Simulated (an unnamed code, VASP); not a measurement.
Two plane-wave programs on CoBr3

```
Co Br
1.0
     5.08443    0.00000    0.00000
     0.00000    5.08443    0.00000
     0.00000    0.00000    5.08443
Co Br
1 3
Direct
  0.00000 0.00000 0.00000
  0.50000 0.00000 0.00000
  0.00000 0.00000 0.50000
  0.00000 0.50000 0.00000
```

Alike in both runs: task single point; functional PBE; k mesh 6 × 6 × 6; occupations gaussian, width 0.05 eV; collinear spin; Hubbard terms Co d U = 3.3 eV.

|  | VASP | unnamed code |
| --- | --- | --- |
| version | VASP 6.6.1 | unnamed code |
| potentials or method | VASP PAW PBE potentials, release 64 (Co, Br) | scalar-relativistic, plane waves, PAW |
| plane-wave cutoff (eV) | 520 | 420 |
| valence electrons in the cell | 30 | 38 |

The unnamed code gave:

```
gap on the k mesh at the Fermi level (eV)                     : none
pressure (GPa)                                                : 0.5
net moment per atom (μB)                                      : 0.55
size of the moment on the site where the two differ most (μB) : 2.50
```

Question: What did VASP give for the same quantities?

Answer: gap on the k mesh at the Fermi level (eV): none; pressure (GPa): -0.7; net moment per atom (μB): 0.65; size of the moment on the site where the two differ most (μB): 2.17.

The net moments are unlike, so the other rows may belong to different states. Site moments also hang on the region over which each program counts them. The programs project onto different local orbitals, so the same U acts differently, and such runs can settle in different states. A gap of «none» marks a metal or a gap that the smearing closes. VASP's potentials hold 30 valence electrons a cell and the unnamed code's 38, so a difference there can come from the potentials and not from the codes. The unnamed code's warnings: filled band counts differ across k points, symmetry narrowed by occupation matrices.

Time and hardware:

|  | VASP | unnamed code |
| --- | --- | --- |
| wall time | not given | 33 s |
| run on | 1 core | 2 threads |
| processor | AMD EPYC 9R14 (Zen 4) | Arm Neoverse V2 |
| launch command | `mpirun -np 1 vasp_std > vasp.out` | `dft run input.yaml --threads 2 --pin off --max-ram 2662MiB --backend cpu --events-out ev --progress --plain --runs-dir out` |

Each run was timed once on a host shared with other jobs, which can slow it. A time includes anything else that the run computed. The unnamed code was a development build.
